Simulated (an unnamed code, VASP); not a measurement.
Two plane-wave programs on CdS

File INCAR:

```
ALGO = Normal
EDIFF = 1E-7
EDIFFG = -0.01
ENCUT = 630
GGA_COMPAT = False
IBRION = 2
ISIF = 3
ISMEAR = -1
LASPH = True
LCHARG = False
LREAL = False
LWAVE = False
NELM = 120
NELMIN = 4
NSW = 60
PREC = Accurate
SIGMA = 0.05
```

KPOINTS

```
k-points
0
Gamma
  7 7 5
```

POSCAR

```
CdS
1.0
    4.2611695877      0.0000000000      0.0000000000
   -2.1305847939      3.6902811128      0.0000000000
    0.0000000000      0.0000000000      5.8041729400
Cd S
1 1
Direct
    0.0000000000      0.0000000000      0.4426919200
    0.6666666667      0.3333333333      0.4343080800
```

File input.yaml:

```yaml
crystal:
  lattice:
    - [4.2611695877, 0.0, 0.0]
    - [-2.1305847939, 3.6902811128, 0.0]
    - [0.0, 0.0, 5.80417294]
  atoms:
    - { symbol: Cd, position: [0.0, 0.0, 0.44269192] }
    - { symbol: S, position: [0.6666666667, 0.3333333333, 0.43430808] }
hamiltonian:
  xc: lda
  pseudopotentials: { kind: paw }
kpoints:
  mp_grid: { grid: [7, 7, 5] }
scf:
  occupations: { method: fermi_dirac, width: 0.05 }
output:
  forces: true
  stress: true
  eigenvalues: true
relax:
  f_tol: 0.01
  max_steps: 40
  cell: { stress_tol: 0.05 }
```

Alike in both runs: task relaxation of cell and atoms; functional LDA; k mesh 7 × 7 × 5; occupations fermi-dirac, width 0.05 eV; no spin polarisation.

```csv
,VASP,unnamed code
version,VASP 6.6.1,unnamed code
potentials or method,"VASP PAW LDA potentials, release 64 (Cd_sv_GW, S)",unnamed-code PAW
plane-wave cutoff (eV),630,420
valence electrons in the cell,26,26
```

VASP gave:

| Property | Result |
| --- | --- |
| gap on the k mesh at the Fermi level, each at its own relaxed structure (eV) | 0.72 |
| relaxed volume (Å³/atom) | 30.63 |
| relaxed length of the cell vector where the two differ most in proportion (Å) | 4.123 |

**Question.** What did the unnamed code give for the same quantities?

**Answer.** gap on the k mesh at the Fermi level, each at its own relaxed structure (eV): 0.85; relaxed volume (Å³/atom): 28.87; relaxed length of the cell vector where the two differ most in proportion (Å): 3.978.

LDA's correlation is that of Perdew and Zunger in VASP and of Perdew and Wang (1992) in the unnamed code. One of these differences is far larger than is usual between the two programs; its cause wasn't traced.

Noted on VASP's run: the volume moved by over 15 %. Noted on the unnamed code's run: the volume moved by over 15 %; odd divisions of the mesh miss points on the zone boundary, where band edges often lie, so the gap on the mesh can be too wide; the plane-wave basis is chosen anew once the cell has moved, so the energies of steps on either side of that aren't comparable.

Run times:

- unnamed code: 47 s of wall time on 2 threads of an Arm Neoverse V1, started by `dft run input.yaml --threads 2 --pin off --max-ram 5632MiB --backend cpu --events-out ev --progress --plain --runs-dir out`.

Each time is that of a single run on a shared host, so it is rough. The unnamed code's time covers its whole relaxation, of 17 steps. The unnamed code was a development build.
